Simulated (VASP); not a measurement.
The system is MgCrF6.

```
Cr F Mg
1.0
     2.52622    1.45852    4.34782
    -2.52622    1.45852    4.34782
     0.00000   -2.91703    4.34782
Cr F Mg
1 6 1
Direct
  0.00000 0.00000 0.00000
  0.24500 0.65500 0.86000
  0.86000 0.24500 0.65500
  0.65500 0.86000 0.24500
  0.75500 0.34500 0.14000
  0.14000 0.75500 0.34500
  0.34500 0.14000 0.75500
  0.50000 0.50000 0.50000
```

Base run:

| Property | Result |
| --- | --- |
| Program | VASP 6.6.1 |
| Functional | r2SCAN |
| Potentials or basis | VASP PAW PBE potentials, release 64 (Cr_pv, F, Mg) |
| Cutoff | 520 eV |
| k mesh | 4 × 4 × 4 |
| Occupations | fermi-dirac, width 0.1 eV |
| Spin | collinear spin, ferromagnetic start |
| Starting moments | [1.84, 0.0, 0.0, 0.0, 0.0, 0.0, 0.0, 0.0] μB |
| Hubbard terms | Cr d U = 1.72 eV |

Its results: band gap on the k mesh 0.95 eV (least direct gap 0.96 eV); pressure 0.8 GPa; largest force 0.372 eV/Å.

Q: The run is repeated on the same cell with these changes: spin from collinear spin, ferromagnetic start to no spin polarisation; further incar settings from ALGO = Normal; EDIFF = 1e-07 to ALGO = Normal; EDIFF = 1e-07; NBANDS = 38; ISYM = 0. What comes out?

A: Band gap on the k mesh zero (bands 28 and 29 overlap by 0.04 eV); pressure 0.0 GPa; largest force 0.458 eV/Å.

Caveats: some runs use coarse meshes; the PAW data sets were made with another functional, which shifts forces and pressure a little; a cell with one magnetic atom can't hold antiferromagnetic order, which such compounds often take (at least some runs); U without spin polarisation on a metal has little footing (at least some runs).

A k mesh can miss the band edges.

Cost: of two timed runs behind this (r2SCAN+U single point; inputs of 8 atoms), the shorter needed 7.8 min of wall time and the longer 25 min, on one MPI rank of Intel Xeon Platinum 8259CL (Skylake/Cascade Lake). Launch command: `mpirun -np 1 vasp_std > vasp.out`. The hosts were shared, so the times are rough.
